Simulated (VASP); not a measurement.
Set up this calculation in VASP 6.6.1, as the native input.

* Task: single point
* Functional: PBEsol
* Dispersion: D3(BJ)
* Potentials or basis: VASP PAW PBE potentials, release 64 (Sn_d, O)
* Cutoff: 520 eV
* k mesh: 10 × 6 × 8
* Occupations: gaussian, width 0.05 eV
* Spin: no spin polarisation
* Dipole correction: no
* Further INCAR settings: ALGO = Normal; EDIFF = 1e-06; NBANDS = 28

The structure of SnO lies in POSCAR:

```
SnO
1.0
    3.2500916658      0.0000000000      0.0000000000
    0.0000000000      5.4966708310      0.0000000000
    0.0000000000      0.0000000000      4.4989406756
Sn O
2 2
Direct
    0.0000000000      0.2319090000      0.5131440000
    0.5000000000      0.7680910000      0.0131440000
    0.0000000000      0.8912500000      0.7368570000
    0.5000000000      0.1087500000      0.2368570000
```

This cell differs from its parent crystal: ratio of the length along z to the lengths across it x 1.1, volume and fractional coordinates fixed.

These files were run (other wordings do the same):

INCAR

```
PREC = Accurate
ENCUT = 520
EDIFF = 1E-6
ISMEAR = 0
SIGMA = 0.05
LREAL = False
LASPH = True
NELM = 60
ALGO = Normal
ISIF = 2
LWAVE = False
LCHARG = False
GGA = PS
IVDW = 12
NBANDS = 28
```

KPOINTS

```
regular mesh
0
Gamma
  10 6 8
```

Potentials or basis: VASP PAW PBE potentials, release 64 (Sn_d, O).

The run is started by

```bash
$ cat potpaw_PBE.64/Sn_d/POTCAR potpaw_PBE.64/O/POTCAR > POTCAR
$ mpirun -np 1 vasp_std > vasp.out
```

Results of the run:

```yaml
Pressure: -3.3 GPa
Largest_force: 0.281 eV/Å
Band_gap_on_the_k_mesh: 1.23 eV (least direct gap 1.60 eV)
Dispersion_energy_per_atom: -0.188 eV
```

Caveat: the cell stands under tension; the PAW data sets were made with another functional, which shifts forces and pressure a little; spin-orbit coupling is left out, which moves the levels of the heavy elements.

Run time: 7.8 min on 1 thread of Oxide Virtual Turin-like Processor, on a shared host, peak memory 0.31 GiB.
